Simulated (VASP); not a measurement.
# Mg32HO32 (a cell with a defect) in VASP: a series of runs, part 2 of 2

VASP 6.6.1.

### Step 4. Relaxation of the atoms, PBEsol

The input, INCAR:

```
PREC = Accurate
ENCUT = 520
EDIFF = 1E-7
ISMEAR = -1
SIGMA = 0.05
LREAL = Auto
LASPH = T
NELM = 120
ALGO = Normal
ISIF = 2
LWAVE = F
LCHARG = F
GGA = PS
IBRION = 2
NSW = 100
EDIFFG = -0.03
NELECT = 256.0
ISYM = -1
GGA_COMPAT = F
NELMIN = 4
```

The input, KPOINTS:

```
explicit points
1
Reciprocal
  0.25000000   0.25000000   0.25000000 1
```

The input, POSCAR:

```
Mg32HO32
1.0
    8.4288080000      0.0000000000      0.0000000000
    0.0000000000      8.4288080000      0.0000000000
    0.0000000000      0.0000000000      8.4288080000
O Mg H
32 32 1
Direct
    0.2487860000      0.9997850000      0.9954210000
    0.2489080000      0.0022390000      0.4986660000
    0.2509720000      0.5031170000      0.0006640000
    0.2515660000      0.4997270000      0.4994200000
    0.7496750000      0.9980200000      0.9989830000
    0.7541420000      0.0007600000      0.5000060000
    0.7530210000      0.5005200000      0.9985490000
    0.7467970000      0.5009880000      0.5026140000
    0.0028590000      0.2464780000      0.9956590000
    0.9986730000      0.2545900000      0.5020030000
    0.9985450000      0.7501030000      0.9999030000
    0.9978760000      0.7500220000      0.5021800000
    0.5019030000      0.2539370000      0.0034290000
    0.5003420000      0.2481910000      0.4984190000
    0.4989600000      0.7495380000      0.9989160000
    0.5030040000      0.7518370000      0.4966480000
    0.0008890000      0.9981080000      0.2495170000
    0.9979000000      0.0010420000      0.7498170000
    0.9998770000      0.5008710000      0.2485070000
    0.9996290000      0.5000220000      0.7529360000
    0.4988270000      0.9999550000      0.2473590000
    0.4994130000      0.9982470000      0.7512630000
    0.5008350000      0.4973510000      0.2497080000
    0.4953420000      0.4997970000      0.7510330000
    0.2527850000      0.2473110000      0.2495730000
    0.2499030000      0.2502210000      0.7546120000
    0.2494430000      0.7518770000      0.2520680000
    0.2472720000      0.7513130000      0.7543990000
    0.7474220000      0.2497370000      0.2517700000
    0.7509780000      0.2546020000      0.7540830000
    0.7518090000      0.7518300000      0.2478650000
    0.7494020000      0.7460430000      0.7482030000
    0.9991200000      0.9994060000      0.9990650000
    0.9985140000      0.9998200000      0.5011280000
    0.9981640000      0.4984820000      0.0006610000
    0.9978710000      0.5019890000      0.4991520000
    0.5006200000      0.0005700000      0.9947020000
    0.5004760000      0.9995940000      0.5004010000
    0.5018840000      0.5034920000      0.9999540000
    0.2517660000      0.2519940000      0.9960560000
    0.2524000000      0.2483920000      0.4944860000
    0.2509330000      0.7482090000      0.9998810000
    0.2483110000      0.7529550000      0.4996250000
    0.7497320000      0.2540270000      0.0004020000
    0.7488290000      0.2509210000      0.4984790000
    0.7490130000      0.7476780000      0.0012190000
    0.7481860000      0.7510510000      0.4992500000
    0.2508830000      0.9978130000      0.2531880000
    0.2507580000      0.9990080000      0.7492760000
    0.2485140000      0.4994540000      0.2449390000
    0.2510140000      0.4994500000      0.7538450000
    0.7532540000      0.9989160000      0.2483430000
    0.7535490000      0.0020530000      0.7529320000
    0.7500380000      0.5013890000      0.2490770000
    0.7510300000      0.4983330000      0.7515050000
    0.0010280000      0.2520570000      0.2519640000
    0.9971030000      0.2535180000      0.7535340000
    0.9955310000      0.7467990000      0.2508760000
    0.9975320000      0.7518940000      0.7526570000
    0.5025440000      0.2558080000      0.2496350000
    0.4987490000      0.2462960000      0.7473160000
    0.5026920000      0.7477620000      0.2505380000
    0.4972170000      0.7506980000      0.7506370000
    0.3747480000      0.3763870000      0.3788560000
    0.5008140000      0.5015160000      0.5022080000
```

Potentials or basis: VASP PAW PBE potentials, release 64 (O, Mg, H).

Run with:

```bash
$ cat potpaw_PBE.64/O/POTCAR potpaw_PBE.64/Mg/POTCAR potpaw_PBE.64/H/POTCAR > POTCAR
$ mpirun -np 1 vasp_std > vasp.out
```

OUTCAR:

```text
PREC = Accurate
   ENCUT = 520
   EDIFF = 1E-7
   ISMEAR = -1
   LREAL = Auto
   LASPH = T
   NELM = 120
   ISIF = 2
   GGA = PS
   IBRION = 2
   NSW = 100
   EDIFFG = -0.03
   NELECT = 256.0
   ISYM = -1
   NELMIN = 4

 ion  position               nearest neighbor table
   1  0.249  1.000  0.995-  49 2.07  33 2.10  42 2.12  37 2.12  40 2.13  48 2.17
   2  0.249  0.002  0.499-  48 2.07  41 2.08  43 2.10  34 2.11  49 2.11  38 2.12
   3  0.251  0.503  0.001-  50 2.06  42 2.07  51 2.08  39 2.11  40 2.12  35 2.13
   4  0.252  0.500  0.499-  64 1.79  41 2.12  43 2.13  36 2.14  51 2.14  50 2.15
   5  0.750  0.998  0.999-  53 2.07  37 2.10  52 2.10  33 2.10  46 2.11  44 2.16
   6  0.754  0.001  0.500-  34 2.06  47 2.11  45 2.11  52 2.12  53 2.13  38 2.14
   7  0.753  0.501  0.999-  35 2.07  44 2.08  55 2.08  46 2.08  54 2.11  39 2.12
   8  0.747  0.501  0.503-  55 2.10  47 2.11  45 2.11  36 2.12  54 2.14
[... 838 lines left out ...]
  free energy    TOTEN  =      -407.44714904 eV

  energy without entropy =     -407.44714904  energy(sigma->0) =     -407.44714904

 E-fermi :   4.2022     XC(G=0): -11.2967

 val. band max:        2.9838658541   @ k =   0.2500   0.2500   0.2500
 cond. band min:       8.4731377933   @ k =   0.2500   0.2500   0.2500
 fundamental gap:      5.4892719392
 Fermi energy:         4.2022235877

 k-point     1 :       0.2500    0.2500    0.2500
  band No.  band energies     occupation
      1     -16.5560      2.00000
      2     -13.8853      2.00000
      3     -13.5654      2.00000
      4     -13.5608      2.00000
      5     -13.4442      2.00000
      6     -13.2416      2.00000
[... 132 lines left out ...]
    139      11.5248      0.00000
    140      11.7876      0.00000
 [bands above 140 left out]

------------------------ aborting loop because EDIFF is reached ----------------------------------------

  FORCE on cell =-STRESS in cart. coord.  units (eV):
  Direction    XX          YY          ZZ          XY          YZ          ZX
  --------------------------------------------------------------------------------------
  -------------------------------------------------------------------------------------
  Total       -5.3939223     -5.2443568     -5.3226952     -2.5809412      1.2139547      1.0710984
  in kB      -14.4316765    -14.0315075    -14.2411052     -6.9054218      3.2479891      2.8657708
  external PRESSURE =     -14.2347631 kB  Pullay stress =       0.0000000 kB
[... 80 lines left out ...]
  FREE ENERGIE OF THE ION-ELECTRON SYSTEM (eV)
  ---------------------------------------------------
  free  energy   TOTEN  =      -407.4471490384 eV

  energy  without entropy=     -407.4471490383  energy(sigma->0) =     -407.44714904

 reached required accuracy - stopping structural energy minimisation
```

Wall time 86 min (1 thread of Intel Xeon 6975P-C (Granite Rapids), shared host); peak memory 0.68 GiB.

Results:

* Free energy: -407.4471 eV
* Energy gained by relaxing: 219.4 meV/atom
* Ionic steps: 52
* Largest force after relaxing: 0.018 eV/Å

Forces in eV/Å, atoms in the order of the input:
```
O   -0.005  0.004  0.003
O   -0.005  0.004 -0.001
O    0.004  0.002 -0.001
O   -0.005  0.002  0.000
O    0.001  0.006 -0.002
O   -0.001  0.000  0.004
O   -0.005 -0.002  0.005
O   -0.003  0.008  0.008
O   -0.001 -0.007 -0.001
O   -0.001  0.002  0.002
O    0.002  0.001  0.002
O   -0.004 -0.007  0.003
O    0.002  0.001 -0.005
O    0.004 -0.002  0.000
O   -0.003 -0.001  0.001
O    0.003  0.007 -0.001
O    0.005 -0.002 -0.002
O    0.000  0.005  0.003
O   -0.002 -0.004  0.007
O    0.002 -0.004 -0.002
O   -0.007  0.006 -0.003
O   -0.002  0.000 -0.001
O    0.004  0.001  0.003
O    0.010  0.014 -0.002
O   -0.004 -0.009 -0.004
O    0.000 -0.002 -0.002
O   -0.007 -0.003 -0.006
O   -0.001  0.000  0.000
O   -0.005  0.002 -0.002
O   -0.002 -0.007  0.001
O   -0.002 -0.010  0.002
O    0.005  0.005  0.001
Mg  -0.007 -0.005  0.006
Mg  -0.003 -0.002 -0.009
Mg   0.002 -0.001 -0.007
Mg   0.005 -0.003  0.006
Mg   0.001 -0.001 -0.007
Mg  -0.002 -0.001 -0.001
Mg   0.001  0.003 -0.004
Mg  -0.002  0.003  0.003
Mg   0.000  0.003 -0.003
Mg  -0.005 -0.001 -0.002
Mg   0.002  0.001 -0.003
Mg   0.005 -0.005  0.003
Mg   0.000 -0.004 -0.005
Mg   0.004  0.004  0.008
Mg  -0.003  0.003 -0.005
Mg  -0.010  0.003  0.001
Mg   0.006 -0.004 -0.004
Mg   0.002  0.000  0.003
Mg   0.002  0.003  0.000
Mg   0.002 -0.002 -0.001
Mg  -0.005  0.001  0.004
Mg   0.001 -0.004  0.002
Mg   0.014 -0.003  0.007
Mg   0.001 -0.008  0.002
Mg   0.000  0.004  0.000
Mg  -0.003  0.002 -0.001
Mg   0.005 -0.007  0.008
Mg   0.003  0.000  0.003
Mg  -0.002  0.005  0.000
Mg  -0.004  0.007  0.001
Mg  -0.005 -0.007 -0.004
Mg   0.002  0.009 -0.004
H    0.014 -0.006 -0.004
```

The path:
```tsv
step	energy change (eV)	largest force (eV/Å)	pressure (GPa)
1	0.0000	10.6327	1.62
3	-6.1115	4.1444	1.58
5	-7.9167	3.0003	0.81
7	-9.5334	2.5882	0.28
9	-10.5628	2.4228	-0.21
11	-12.2657	1.4656	-1.44
13	-12.8216	1.9284	-1.52
15	-13.5540	1.8618	-1.57
17	-13.8651	1.4389	-1.25
19	-14.0353	0.9561	-1.44
21	-14.1241	1.3036	-1.32
23	-14.1662	0.6327	-1.45
25	-14.2041	0.4052	-1.42
27	-14.2206	0.4914	-1.48
29	-14.2296	0.2302	-1.42
31	-14.2367	0.2157	-1.42
33	-14.2405	0.2664	-1.38
35	-14.2441	0.1550	-1.40
37	-14.2477	0.2598	-1.38
39	-14.2506	0.2222	-1.41
41	-14.2560	0.1412	-1.40
43	-14.2589	0.2808	-1.43
45	-14.2606	0.0830	-1.42
47	-14.2620	0.0522	-1.42
49	-14.2622	0.0495	-1.42
51	-14.2625	0.0655	-1.42
52	-14.2626	0.0178	-1.42
```

Final structure:
```
O Mg H
1.0
     8.42881    0.00000    0.00000
     0.00000    8.42881    0.00000
     0.00000    0.00000    8.42881
O Mg H
32 32 1
Cartesian
  2.0863 8.4122 8.3862
  2.0848 8.4021 4.1802
  2.1040 4.1981 8.3666
  2.0866 4.1862 4.1685
  6.2921 8.4028 8.3877
  6.2856 8.3972 4.1869
  6.3024 4.1877 8.3834
  6.2498 4.1832 4.2190
  8.4093 2.0893 8.3857
  8.4003 2.0860 4.1791
  8.3998 6.2958 8.3876
  8.3950 6.2890 4.1867
  4.1950 2.1079 8.3669
  4.1840 2.0886 4.1683
  4.1843 6.3059 8.3849
  4.1820 6.2489 4.2245
  8.4005 8.4036 2.0720
  8.3989 8.4022 6.2837
  8.3997 4.1920 2.0710
  0.0096 4.1916 6.2831
  4.1895 8.4011 2.0731
  4.1880 0.0160 6.2843
  4.1876 4.1905 2.0304
  4.1949 4.1970 6.2731
  2.0863 2.0887 2.0623
  2.1041 2.1079 6.2761
  2.0848 6.2950 2.0724
  2.0862 6.3060 6.2880
  6.2926 2.0862 2.0710
  6.3024 2.0901 6.2868
  6.2858 6.2892 2.0771
  6.2453 6.2502 6.2882
  8.4039 8.4071 8.3985
  8.3977 8.4002 4.1719
  8.4237 4.1929 8.4111
  8.4073 4.1889 4.1605
  4.1897 8.4283 8.4134
  4.1866 8.4106 4.1621
  4.2015 4.2047 0.0082
  2.0855 2.0885 8.3860
  2.0718 2.0742 4.1667
  2.0724 6.3077 8.4000
  2.0753 6.2981 4.1764
  6.3046 2.0760 8.3988
  6.2966 2.0779 4.1749
  6.2959 6.2989 8.3958
  6.2861 6.2881 4.1856
  2.0746 8.4056 2.0690
  2.0591 8.4284 6.2833
  2.0601 4.1917 2.0463
  2.0325 4.2043 6.2695
  6.3012 8.4001 2.0748
  6.3100 8.4118 6.2854
  6.3096 4.1893 2.0628
  6.4711 4.1345 6.3370
  8.4035 2.0768 2.0678
  8.4237 2.0641 6.2826
  8.3977 6.3040 2.0747
  8.4075 6.3127 6.2852
  4.1889 2.0629 2.0463
  4.2016 2.0362 6.2691
  4.1870 6.3110 2.0642
  4.1297 6.4823 6.3425
  4.1313 4.1311 3.9970
  4.7621 4.7834 5.7039
```

Caveat: the cell carries a net charge on a neutralising background, which shifts energy and pressure; the cell is charged against a uniform background, so pressure and absolute levels hang on convention; the PAW data sets were made with another functional, which shifts forces and pressure a little.
